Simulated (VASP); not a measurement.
TiB2: single point with LDA

The system is TiB2.

```xyz
3
Lattice="3.0292 0.0000 0.0000 -1.5146 2.6234 0.0000 0.0000 0.0000 3.2284" Properties=species:S:1:pos:R:3 pbc="T T T"
Ti    0.0000    0.0000    0.0100
B     1.5146    0.8745    1.6142
B     0.0000    1.7489    1.6142
```

```json
{
  "Program": "VASP 6.6.1",
  "Task": "single point",
  "Functional": "LDA",
  "Potentials or basis": "VASP PAW LDA potentials, release 64 (Ti_sv, B)",
  "Cutoff": "500 eV",
  "k mesh": "12 × 12 × 10",
  "Occupations": "gaussian, width 0.05 eV",
  "Spin": "no spin polarisation",
  "Dipole correction": "no",
  "Further INCAR settings": "ALGO = Normal; EDIFF = 1e-06; NBANDS = 16"
}
```

```
Pressure               : -10.7 GPa
Largest force          : 0.135 eV/Å
Band gap on the k mesh : zero (bands 9 and 10 overlap by 0.56 eV)
```

Forces on the atoms (eV/Å):
```
Ti   0.000  0.000 -0.135
B    0.000  0.000  0.068
B    0.000  0.000  0.068
```

Stress tensor (GPa, compression positive):
```
-10.25   0.00   0.00
  0.00 -10.25   0.00
  0.00   0.00 -11.70
```

Levels at points of the mesh, in eV from the Fermi level:
```tsv
k point	band 5	band 6	band 7	band 8	band 9	band 10	band 11	band 12	band 13	band 14
(0.00, 0.00, 0.00)	-13.30	-2.60	-2.60	-2.29	-2.10	1.86	1.86	3.63	3.63	5.79
(0.50, 0.00, 0.00)	-9.25	-9.03	-3.23	-3.22	-2.27	1.31	2.72	3.19	3.38	7.39
(0.00, 0.00, 0.50)	-11.36	-7.53	-0.54	-0.54	-0.19	-0.19	0.41	0.41	1.60	6.55
(0.50, 0.00, 0.50)	-9.59	-7.42	-4.62	-3.80	-3.05	2.44	2.90	4.48	4.56	5.50
```

It took 38 s on 1 thread of Intel(R) Xeon(R) Processor (Emerald Rapids), with other jobs on the host, peak memory 0.16 GiB.

Caveat: the cell stands under tension.
